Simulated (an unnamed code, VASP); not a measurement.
# One calculation of Si3N4, two programs

Contents of INCAR:

```
SYSTEM = Si3N4
PREC     = Accurate       ! precision mode
ENCUT    = 520            ! plane-wave cutoff, eV
EDIFF    = 1E-6           ! SCF threshold, eV
ISMEAR   = 0              ! smearing method
SIGMA    = 0.02           ! smearing width, eV
LREAL    = .False.        ! projectors in reciprocal space
LASPH    = .True.         ! aspherical terms in the spheres
NELM     = 100            ! most SCF steps
ALGO     = Normal         ! electronic algorithm
ISIF     = 2              ! what is computed and relaxed
LWAVE    = .False.        ! write WAVECAR
LCHARG   = .False.        ! write CHGCAR
GGA      = PS             ! functional
IBRION   = 2              ! ionic algorithm
NSW      = 50             ! ionic steps
EDIFFG   = -0.01          ! ionic threshold
```

File KPOINTS:

```
Automatic mesh
0
Gamma
  6 6 6
  0 0 0
```

Contents of POSCAR:

```
Si3N4
1.0
   -3.2908409992      3.2908409992      3.2908409992
    3.2908409992     -3.2908409992      3.2908409992
    3.2908409992      3.2908409992     -3.2908409992
Si N
6 8
Direct
    0.2500000000      0.1250000000      0.8750000000
    0.8750000000      0.2500000000      0.1250000000
    0.7500000000      0.3750000000      0.6250000000
    0.6250000000      0.7500000000      0.3750000000
    0.1250000000      0.8750000000      0.2500000000
    0.3750000000      0.6250000000      0.7500000000
    0.5638666148      0.5638666148      0.5638666148
    0.4361333852      0.5000000000      0.0000000000
    0.5000000000      0.0000000000      0.9361333852
    0.0000000000      0.4361333852      0.5000000000
    0.9361333852      0.5000000000      0.0000000000
    0.0638666148      0.0638666148      0.0638666148
    0.0000000000      0.9361333852      0.5000000000
    0.5000000000      0.0000000000      0.4361333852
```

Input for the unnamed code:

```yaml
crystal:
  lattice:
    - [-3.2908409992, 3.2908409992, 3.2908409992]
    - [3.2908409992, -3.2908409992, 3.2908409992]
    - [3.2908409992, 3.2908409992, -3.2908409992]
  atoms:
    - { symbol: Si, position: [0.25, 0.125, 0.875] }
    - { symbol: Si, position: [0.875, 0.25, 0.125] }
    - { symbol: Si, position: [0.75, 0.375, 0.625] }
    - { symbol: Si, position: [0.625, 0.75, 0.375] }
    - { symbol: Si, position: [0.125, 0.875, 0.25] }
    - { symbol: Si, position: [0.375, 0.625, 0.75] }
    - { symbol: "N", position: [0.5638666148, 0.5638666148, 0.5638666148] }
    - { symbol: "N", position: [0.4361333852, 0.5, 0.0] }
    - { symbol: "N", position: [0.5, 0.0, 0.9361333852] }
    - { symbol: "N", position: [0.0, 0.4361333852, 0.5] }
    - { symbol: "N", position: [0.9361333852, 0.5, 0.0] }
    - { symbol: "N", position: [0.0638666148, 0.0638666148, 0.0638666148] }
    - { symbol: "N", position: [0.0, 0.9361333852, 0.5] }
    - { symbol: "N", position: [0.5, 0.0, 0.4361333852] }
basis:
  ecutwfc: 420
kpoints:
  mp_grid: { grid: [6, 6, 6] }
hamiltonian:
  xc: pbesol
scf:
  occupations: { method: gaussian, width: 0.02 }
output:
  forces: true
  stress: true
  eigenvalues: true
relax:
  adjacent_minimum: "off"
  f_tol: 0.01
  max_steps: 30
```

Alike in both runs: task relaxation of the atoms; functional PBEsol; k mesh 6 × 6 × 6; occupations gaussian, width 0.02 eV; no spin polarisation.

|  | VASP | unnamed code |
| --- | --- | --- |
| version | VASP 6.6.1 | unnamed code |
| potentials or method | VASP PAW PBE potentials, release 64 (Si, N) | scalar-relativistic, plane waves, PAW |
| plane-wave cutoff (eV) | 520 | 420 |
| valence electrons in the cell | 64 | 64 |

```tsv
	VASP	unnamed code	unnamed code less VASP
gap on the k mesh at the Fermi level, each at its own relaxed structure (eV)	3.73	3.74	+0.004
```

VASP's potentials were made for PBE, not for PBEsol. The unnamed code's warnings: stress scf threshold loose.

Cost of the runs:

- unnamed code: 6.9 s of wall time on 4 threads of a virtual AMD Turin (Zen 5), started by `dft run input.yaml --threads 4 --pin off --max-ram 10240MiB --backend cpu --events-out ev --progress --plain --runs-dir out`.

Each run was timed once on a shared host, so it is rough. The unnamed code's time covers its whole relaxation, of 3 steps. The unnamed code was a development build. These times show the scale of the cost.
